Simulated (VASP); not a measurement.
# TePt (R-3m) in VASP: relaxation of shape and atoms at fixed volume with r2SCAN

Aim: the relaxation of shape and atoms at fixed volume of TePt with r2SCAN.

Everything below comes from runs of VASP 6.6.1. Logs are shortened: lines on timing, memory, paths and dates and some standing lists are left out, and cuts for length are marked.

## (1) The cell of the first run

It takes space group R-3m (No. 166, trigonal). Conventional cell: a = 3.963 Å, b = 3.963 Å, c = 19.983 Å, α = 90.00°, β = 90.00°, γ = 120.00°. Te (site symmetry 3m) has 3 Pt at 2.59 Å within 3.4 Å. Within 3.4 Å of Pt (site symmetry 3m) lie 3 Te at 2.59 Å and 3 Pt at 2.72 Å.

## (2) Relaxation of shape and atoms at fixed volume, r2SCAN

Input file POSCAR:

```
TePt
1.0
    1.9815661300      1.1440577400      6.6610334800
   -1.9815661300      1.1440577400      6.6610334800
    0.0000000000     -2.2881154700      6.6610334800
Te Pt
2 2
Direct
    0.5980000000      0.5980000000      0.5980000000
    0.4020000000      0.4020000000      0.4020000000
    0.8703333300      0.8703333300      0.8703333300
    0.1296666700      0.1296666700      0.1296666700
```

Input file INCAR.step1:

```
PREC = Accurate
ENCUT = 600
ISMEAR = 1
SIGMA = 0.1
LREAL = F
LASPH = T
NELM = 80
GGA = PE
ALGO = Normal
EDIFF = 1E-4
LWAVE = T
LCHARG = F
```

Input file INCAR.step2:

```
PREC = Accurate
ENCUT = 600
EDIFF = 1E-7
ISMEAR = 1
SIGMA = 0.1
LREAL = F
LASPH = T
NELM = 80
ALGO = Normal
ISIF = 4
LWAVE = F
LCHARG = F
METAGGA = R2SCAN
LMIXTAU = T
IBRION = 2
NSW = 80
EDIFFG = -0.005
ISTART = 1
```

Input file KPOINTS:

```
regular mesh
0
Gamma
  7 7 7
```

Potentials or basis: VASP PAW PBE potentials, release 64 (Te, Pt).

On the command line:

```console
$ cat potpaw_PBE.64/Te/POTCAR potpaw_PBE.64/Pt/POTCAR > POTCAR
$ cp INCAR.step1 INCAR
$ mpirun -np 1 vasp_std > vasp.out
$ cp INCAR.step2 INCAR
$ mpirun -np 1 vasp_std > vasp.out
```

OUTCAR:

```text
PREC = Accurate
   ENCUT = 600
   EDIFF = 1E-7
   ISMEAR = 1
   LREAL = F
   LASPH = T
   NELM = 80
   ISIF = 4
   METAGGA = R2SCAN
   IBRION = 2
   NSW = 80
   EDIFFG = -0.005
   ISTART = 1

 ion  position               nearest neighbor table
   1  0.598  0.598  0.598-   3 2.59   3 2.59   3 2.59   4 3.54   4 3.54   4 3.54   2 3.57   2 3.57
                             2 3.57
   2  0.402  0.402  0.402-   4 2.59   4 2.59   4 2.59   3 3.54   3 3.54   3 3.54   1 3.57   1 3.57
                             1 3.57
   3  0.870  0.870  0.870-   1 2.59   1 2.59   1 2.59   4 2.72   4 2.72   4 2.72   2 3.54   2 3.54
                             2 3.54
   4  0.130  0.130  0.130-   2 2.59   2 2.59   2 2.59   3 2.72   3 2.72   3 2.72   1 3.54   1 3.54
                             1 3.54

  LATTYP: Found a trigonal (rhomboedric) cell.
 ALAT       =     7.0430703150
 COS(alpha) =     0.8416846275

  Lattice vectors:

 A1 = (   1.9815661300,   1.1440577400,   6.6610334800)
 A2 = (  -1.9815661300,   1.1440577400,   6.6610334800)
 A3 = (   0.0000000000,  -2.2881154700,   6.6610334800)

Analysis of symmetry for initial positions (statically):
=====================================================================
 Subroutine PRICEL returns:
 Original cell was already a primitive cell.

 Routine SETGRP: Setting up the symmetry group for a
 trigonal (rhombohedral) supercell.

 Subroutine GETGRP returns: Found 12 space group operations
 (whereof 12 operations were pure point group operations)
 out of a pool of 12 trial point group operations.

The static configuration has the point symmetry D_3d.

Analysis of symmetry for dynamics (positions and initial velocities):
=====================================================================
 Subroutine PRICEL returns:
 Original cell was already a primitive cell.

 Routine SETGRP: Setting up the symmetry group for a
 trigonal (rhombohedral) supercell.

 Subroutine GETGRP returns: Found 12 space group operations
 (whereof 12 operations were pure point group operations)
 out of a pool of 12 trial point group operations.

The dynamic configuration has the point symmetry D_3d.

 Subroutine INISYM returns: Found 12 space group operations
 (whereof 12 operations are pure point group operations),
 and found     1 'primitive' translations

----------------------------------------------------------------------------------------

                                     Primitive cell

  volume of cell :      90.6044

  direct lattice vectors                    reciprocal lattice vectors
     1.981566130  1.144057740  6.661033480     0.252325669  0.145680293  0.050042285
    -1.981566130  1.144057740  6.661033480    -0.252325669  0.145680293  0.050042285
     0.000000000 -2.288115470  6.661033480     0.000000000 -0.291360587  0.050042285

  length of vectors
     7.043070315  7.043070315  7.043070312     0.295626828  0.295626828  0.295626828

  position of ions in fractional coordinates (direct lattice)
     0.598000000  0.598000000  0.598000000
     0.402000000  0.402000000  0.402000000
     0.870333330  0.870333330  0.870333330
     0.129666670  0.129666670  0.129666670

  ion indices of the primitive-cell ions
   primitive index   ion index
                 1           1
                 2           2
                 3           3
                 4           4

----------------------------------------------------------------------------------------

 KPOINTS: regular mesh

Automatic generation of k-mesh.
 Grid dimensions read from file:
 generate k-points for:    7    7    7

 Generating k-lattice:

  Cartesian coordinates                     Fractional coordinates (reciprocal lattice)
     0.036046524  0.020811470  0.007148898     0.142857143 -0.000000000 -0.000000000
    -0.036046524  0.020811470  0.007148898    -0.000000000  0.142857143 -0.000000000
     0.000000000 -0.041622941  0.007148898     0.000000000  0.000000000  0.142857143

  Length of vectors
     0.042232404  0.042232404  0.042232404

  Shift w.r.t. Gamma in fractional coordinates (k-lattice)
     0.000000000  0.000000000  0.000000000

 Subroutine IBZKPT returns following result:
 ===========================================

 Found     44 irreducible k-points:

 Following reciprocal coordinates:
            Coordinates               Weight
  0.000000  0.000000  0.000000      1.000000
  0.142857 -0.000000  0.000000      6.000000
  0.285714 -0.000000  0.000000      6.000000
  0.428571  0.000000  0.000000      6.000000
  0.142857  0.142857  0.000000      6.000000
  0.285714  0.142857  0.000000     12.000000
[... 16 lines left out ...]
  0.285714  0.285714  0.142857      6.000000
  0.428571  0.285714  0.142857     12.000000
 [... further k-points ...]
   k-points           NKPTS =     44   k-points in BZ     NKDIM =     44   number of bands    NBANDS=     20
   number of dos      NEDOS =    301   number of ions     NIONS =      4
   total plane-waves  NPLWV = 175616
   dimension x,y,z NGX =    56 NGY =   56 NGZ =   56
   dimension x,y,z NGXF=   112 NGYF=  112 NGZF=  112
   ions per type =               2   2
   NGX,Y,Z   is equivalent  to a cutoff of  13.22, 13.22, 13.22 a.u.
   NGXF,Y,Z  is equivalent  to a cutoff of  26.44, 26.44, 26.44 a.u.
 SYSTEM =  unknown system
   PREC   = accura    normal or accurate (medium, high low for compatibility)
   ISTART =      1    job   : 0-new  1-cont  2-samecut
   ICHARG =      0    charge: 1-file 2-atom 10-const
   ISPIN  =      1    spin polarized calculation?
   LNONCOLLINEAR =      F non collinear calculations
   LSORBIT =      F    spin-orbit coupling
   LASPH  =      T    aspherical Exc in radial PAW
   ENCUT  =  600.0 eV  44.10 Ry    6.64 a.u.  14.07 14.07 14.07*2*pi/ulx,y,z
   NELM   =     80;   NELMIN=  2; NELMDL=  0     # of ELM steps
   EDIFF  = 0.1E-06   stopping-criterion for ELM
   LREAL  =      F    real-space projection
   EDIFFG = -.5E-02   stopping-criterion for IOM
   NSW    =     80    number of steps for IOM
   IBRION =      2    ionic relax: 0-MD 1-quasi-New 2-CG
   NFREE  =      1    steps in history (QN), initial steepest desc. (CG)
   ISIF   =      4    stress and relaxation
   ISYM   =      2    0-nonsym 1-usesym 2-fastsym
   POTIM  = 0.5000    time-step for ionic-motion
   TEBEG  =    0.0;   TEEND  =   0.0 temperature during run
   PSTRESS=    0.0 pullay stress
   NELECT =      32.0000    total number of electrons
   NUPDOWN=      -1.0000    fix difference up-down
   EMIN   =  10.00;   EMAX   =-10.00  energy-range for DOS
   EFERMI =   0.00;   METHOD = LEGACY
   ISMEAR =     1;   SIGMA  =   0.10  broadening in eV -4-tet -1-fermi 0-gaus
   EFERMI_NEDOS =   21; number of points for ismear=-14 and -15
   IALGO  =     38    algorithm
   IMIX   =      4    mixing-type and parameters
     AMIX     =   0.40;   BMIX     =  1.00
     AMIX_MAG =   1.60;   BMIX_MAG =  1.00
  volume/ion in A,a.u.               =      22.65       152.86
  Fermi-wavevector in a.u.,A,eV,Ry     =   1.157200  2.186791 18.219718  1.339111
  Thomas-Fermi vector in A             =   2.293813
   LORBIT       =      0    0 simple, 1 ext, 2 COOP (PROOUT), +10 PAW based schemes
   METAGGA = R2SCAN    functional components
   LHFCALC =     F    Hartree Fock is set to
   AEXX    =    0.0000 exact exchange contribution
   IVDW    =     0    specifies the selected vdW correction
   LEPSILON=     F    determine dielectric tensor
   LRPA    =     F    only Hartree local field effects (RPA)
 conjugate gradient relaxation of ions
 non-spin polarized calculation
 Methfessel and Paxton  Order N= 1 SIGMA  =   0.10
  energy-cutoff  :      600.00
  volume of cell :       90.60
 maximum number of plane-waves:      3043
   NGX = 29   NGY = 29   NGZ = 29

--------------------------------------- Ionic step        1  -------------------------------------------

 number of electron      31.9999999 magnetization

 Free energy of the ion-electron system (eV)
  ---------------------------------------------------
  ext. energy  EPLUGINS =         0.00000000
  ---------------------------------------------------
  free energy    TOTEN  =      -155.37872009 eV

  energy without entropy =     -155.37834953  energy(sigma->0) =     -155.37859657

------------------------ aborting loop because EDIFF is reached ----------------------------------------

  FORCE on cell =-STRESS in cart. coord.  units (eV):
  Direction    XX          YY          ZZ          XY          YZ          ZX
  --------------------------------------------------------------------------------------
  -------------------------------------------------------------------------------------
  Total        1.3059564      1.3059564      1.6425705      0.0000000      0.0000000     -0.0000000
  in kB       23.0935065     23.0935064     29.0459251      0.0000000      0.0000000     -0.0000000
  external PRESSURE =      25.0776460 kB  Pullay stress =       0.0000000 kB
[... 99 lines left out ...]
  energy  without entropy=     -155.3811301174  energy(sigma->0) =     -155.38106616

--------------------------------------- Ionic step        4  -------------------------------------------

 number of electron      31.9999999 magnetization

 Free energy of the ion-electron system (eV)
  ---------------------------------------------------
  ext. energy  EPLUGINS =         0.00000000
  ---------------------------------------------------
  free energy    TOTEN  =      -155.38106831 eV

  energy without entropy =     -155.38121461  energy(sigma->0) =     -155.38111707

 E-fermi :   8.2449     XC(G=0): -11.5711

 val. band max:        8.2421046561   @ k =  -0.2857   0.4286   0.1429
 cond. band min:       8.2973168334   @ k =   0.1429   0.1429   0.1429
 fundamental gap:      0.0552121773
 Fermi energy:         8.2449171162

 k-point     1 :       0.0000    0.0000    0.0000
  band No.  band energies     occupation
      1      -5.5508      2.00000
      2      -3.9485      2.00000
      3       1.2263      2.00000
      4       2.5799      2.00000
      5       2.5799      2.00000
      6       3.2700      2.00000
[... 12 lines left out ...]
     19      11.3010      0.00000
[... 513 lines left out ...]
      4       2.2712      2.00000
      5       2.8525      2.00000
      6       3.1415      2.00000
[... 12 lines left out ...]
     19      11.7149      0.00000
     20      13.5307      0.00000

 [... further k-points ...]

------------------------ aborting loop because EDIFF is reached ----------------------------------------

  FORCE on cell =-STRESS in cart. coord.  units (eV):
  Direction    XX          YY          ZZ          XY          YZ          ZX
  --------------------------------------------------------------------------------------
  -------------------------------------------------------------------------------------
  Total        1.2853542      1.2853541      1.2781359      0.0000000      0.0000000      0.0000000
  in kB       22.7291926     22.7291925     22.6015501      0.0000000      0.0000000      0.0000000
  external PRESSURE =      22.6866450 kB  Pullay stress =       0.0000000 kB
[... 19 lines left out ...]
  FREE ENERGIE OF THE ION-ELECTRON SYSTEM (eV)
  ---------------------------------------------------
  free  energy   TOTEN  =      -155.3810683083 eV

  energy  without entropy=     -155.3812146063  energy(sigma->0) =     -155.38111707

 reached required accuracy - stopping structural energy minimisation
```

It took 81 min on 1 thread of Intel Xeon 6975P-C (Granite Rapids), shared host; peak memory 0.55 GiB.

What came out:

| Item | Value |
| --- | --- |
| Free energy | -155.3811 eV |
| Energy gained by relaxing | 0.6 meV/atom |
| Ionic steps | 4 |
| Pressure after relaxing | 2.3 GPa |
| Band gap on the k mesh | zero (bands 16 and 17 overlap by 2.47 eV) |

Forces on the atoms (eV/Å):
```
Te   0.000  0.000  0.003
Te   0.000  0.000 -0.003
Pt   0.000  0.000 -0.001
Pt   0.000  0.000  0.001
```

Step by step:
```
step  energy change (eV)  largest force (eV/Å)  pressure (GPa)  volume (Å³)
   1              0.0000                0.1021            2.51        90.60
   2             -0.0016                0.0557            2.40        90.60
   3             -0.0023                0.0229            2.25        90.60
   4             -0.0023                0.0029            2.27        90.60
```

Final structure:
```yaml
crystal:
  lattice:
    - [1.97515, 1.14035, 6.70440]
    - [-1.97515, 1.14035, 6.70440]
    - [0.00000, -2.28070, 6.70440]
  atoms:
    - { symbol: Te, position: [0.59857, 0.59857, 0.59857] }
    - { symbol: Te, position: [0.40143, 0.40143, 0.40143] }
    - { symbol: Pt, position: [0.87054, 0.87054, 0.87054] }
    - { symbol: Pt, position: [0.12946, 0.12946, 0.12946] }
```

Caveat: the PAW data sets were made with another functional, which shifts forces and pressure a little; spin-orbit coupling is left out, which moves the levels of the heavy elements.

The gap in the log of VASP goes by the Fermi energy; the results here count the filled bands.